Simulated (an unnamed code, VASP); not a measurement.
One calculation of TaN, two programs

```
Ta N
1.0
     3.04158   -0.00506    0.01525
    -1.52518    2.64169   -0.00829
     0.02470   -0.00123    4.95744
Ta N
2 2
Direct
  0.34019 0.66733 0.99361
  0.63937 0.31848 0.50700
  0.35287 0.68236 0.37615
  0.66757 0.33184 0.89324
```

Change from the starting cell: all atoms moved at random, cell strained at random.

Alike in both runs: task single point; functional PBEsol; k mesh 14 × 14 × 8; occupations gaussian, width 0.1 eV; no spin polarisation.

|  | VASP | unnamed code |
| --- | --- | --- |
| version | VASP 6.6.1 | unnamed code |
| potentials or method | VASP PAW PBE potentials, release 64 (Ta_pv, N) | scalar-relativistic, plane waves, PAW |
| plane-wave cutoff (eV) | 520 | 420 |
| valence electrons in the cell | 32 | 36 |

VASP gave:

- gap on the k mesh at the Fermi level (eV): none
- pressure (GPa): 131.8
- traceless stress, the component that is largest in VASP (GPa): 21.05
- rms of the force components (eV/Å): 1.994

What did the unnamed code give for the same quantities?

gap on the k mesh at the Fermi level (eV): none; pressure (GPa): 128.3; traceless stress, the component that is largest in VASP (GPa): 20.49; rms of the force components (eV/Å): 1.946.

VASP's potentials were made for PBE, not for PBEsol. Atom by atom the forces differ by 0.050 eV/Å (rms over components). A gap of «none» marks a metal or a gap that the smearing closes. Both programs put the cell under a high pressure, so it lies far from rest at this level. VASP's potentials hold 32 valence electrons a cell and the unnamed code's 36, so a difference there can come from the potentials and not from the codes.

Neither program's run includes spin-orbit coupling. Noted on VASP's run: the cell as given lies far from equilibrium.
